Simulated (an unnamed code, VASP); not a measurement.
# Ga3BSb2: VASP beside the unnamed code

Contents of INCAR:

```
SYSTEM = Ga3BSb2
PREC = Accurate
ENCUT = 600
EDIFF = 1E-7
ISMEAR = 0
SIGMA = 0.2
LREAL = .FALSE.
LASPH = .TRUE.
NELM = 60
ALGO = Normal
ISIF = 3
LWAVE = .FALSE.
LCHARG = .FALSE.
GGA = PE
IBRION = 2
NSW = 36
EDIFFG = -0.08
```

KPOINTS

```
regular mesh
0
G
  4 4 2
  0 0 0
```

POSCAR

```
Ga3BSb2
1.0
    4.3445124700      0.0000000000      0.0000000000
   -2.1722562400      3.7624581700      0.0000000000
    0.0000000000      0.0000000000      7.5680965800
Ga B Sb
3 1 2
Direct
    0.6666666700      0.3333333300      0.0000000000
    0.0000000000      0.0000000000      0.1906648600
    0.0000000000      0.0000000000      0.8093351400
    0.3333333300      0.6666666700      0.5000000000
    0.6666666700      0.3333333300      0.5000000000
    0.0000000000      0.0000000000      0.5000000000
```

Input for the unnamed code:

```yaml
crystal:
  lattice:
    - [4.34451247, 0.0, 0.0]
    - [-2.17225624, 3.76245817, 0.0]
    - [0.0, 0.0, 7.56809658]
  atoms:
    - { symbol: Ga, position: [0.66666667, 0.33333333, 0.0] }
    - { symbol: Ga, position: [0.0, 0.0, 0.19066486] }
    - { symbol: Ga, position: [0.0, 0.0, 0.80933514] }
    - { symbol: B, position: [0.33333333, 0.66666667, 0.5] }
    - { symbol: Sb, position: [0.66666667, 0.33333333, 0.5] }
    - { symbol: Sb, position: [0.0, 0.0, 0.5] }
basis:
  ecutwfc: 420
kpoints:
  mp_grid: { grid: [4, 4, 2] }
hamiltonian:
  xc: pbe
scf:
  occupations: { method: gaussian, width: 0.2 }
  lower_state_search: "off"
output:
  forces: true
  stress: true
  eigenvalues: true
relax:
  adjacent_minimum: "off"
  f_tol: 0.08
  max_steps: 16
  cell: { stress_tol: 0.8 }
```

Alike in both runs: task relaxation of cell and atoms; functional PBE; k mesh 4 × 4 × 2; occupations gaussian, width 0.2 eV; no spin polarisation.

```csv
,VASP,unnamed code
version,VASP 6.6.1,unnamed code
potentials or method,"VASP PAW PBE potentials, release 64 (Ga_d, B, Sb), cutoff 600 eV","scalar-relativistic, plane waves, PAW"
valence electrons in the cell,52,72
```

|  | VASP | unnamed code | unnamed code less VASP |
| --- | --- | --- | --- |
| gap on the k mesh at the Fermi level, each at its own relaxed structure (eV) | none | none | - |
| relaxed volume (Å³/atom) | 27.18 | 26.76 | -0.423 |
| relaxed length of the cell vector where the two differ most in proportion (Å) | 7.618 | 7.571 | -0.0471 |

A gap of «none» marks a metal or a gap that the smearing closes. VASP's potentials hold 52 valence electrons a cell and the unnamed code's 72, so a difference there can come from the potentials and not from the codes.

The k mesh is coarse, so the values compare programs but aren't converged. Spin-orbit coupling is off throughout. Noted on VASP's run: the volume moved by over 15 %.

How long it took:

|  | VASP | unnamed code |
| --- | --- | --- |
| wall time | not given | 72 s |
| run on | 1 core | 1 thread |
| processor | Intel Xeon 8259CL | Intel Xeon at 2.5 GHz (Skylake/Cascade Lake) |
| launch command | `mpirun -np 1 vasp_std > vasp.out` | `dft run input.yaml --threads 1 --pin off --max-ram 2560MiB --backend cpu --events-out ev --progress --plain --runs-dir out` |

Each run was timed once on a shared host, so it is rough. The unnamed code's time covers its whole relaxation, of 6 steps. The unnamed code was a development build.
